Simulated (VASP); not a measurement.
Set up this calculation in VASP 6.6.1, as the native input.

```yaml
Task: single point
Functional: LDA
Potentials_or_basis: VASP PAW LDA potentials, release 64 (P, As)
Cutoff: 500 eV
k_mesh: 6 × 6 × 6
Occupations: fermi-dirac, width 0.05 eV
Spin: no spin polarisation
Dipole_correction: no
Further_INCAR_settings: ALGO = Normal; EDIFF = 1e-06; NBANDS = 12
```

The structure of AsP lies in POSCAR:

```
AsP
1.0
    1.8426322200      1.0638442100      3.3262746300
   -1.8426322200      1.0638442100      3.3262746300
    0.0000000000     -2.1276884100      3.3262746300
P As
1 1
Direct
    0.7725230000      0.7725230000      0.7725230000
    0.2274770000      0.2274770000      0.2274770000
```

The input as run:

INCAR

```
SYSTEM = AsP
PREC     = Accurate       ! precision mode
ENCUT    = 500            ! plane-wave cutoff, eV
EDIFF    = 1E-6           ! SCF threshold, eV
ISMEAR   = -1             ! smearing method
SIGMA    = 0.05           ! smearing width, eV
LREAL    = .False.        ! projectors in reciprocal space
LASPH    = .True.         ! aspherical terms in the spheres
NELM     = 120            ! most SCF steps
ALGO     = Normal         ! electronic algorithm
ISIF     = 2              ! what is computed and relaxed
LWAVE    = .False.        ! write WAVECAR
LCHARG   = .False.        ! write CHGCAR
NBANDS   = 12             ! bands
GGA_COMPAT= .False.
```

KPOINTS

```
Automatic mesh
0
Gamma
  6 6 6
  0 0 0
```

Potentials or basis: VASP PAW LDA potentials, release 64 (P, As).

Launch:

```console
$ cat potpaw_LDA.64/P/POTCAR potpaw_LDA.64/As/POTCAR > POTCAR
$ mpirun -np 1 vasp_std > vasp.out
```

It gave:

| Quantity | Value |
| --- | --- |
| Pressure | -4.9 GPa |
| Largest force | 0.206 eV/Å |
| Band gap on the k mesh | zero (bands 5 and 6 overlap by 0.37 eV) |

Caveat: the cell stands under tension; semilocal functionals underestimate gaps, and a narrow one can read as zero.

It took 7.2 s on 1 thread of Intel Xeon 8481C (shared host), peak memory 0.15 GiB.
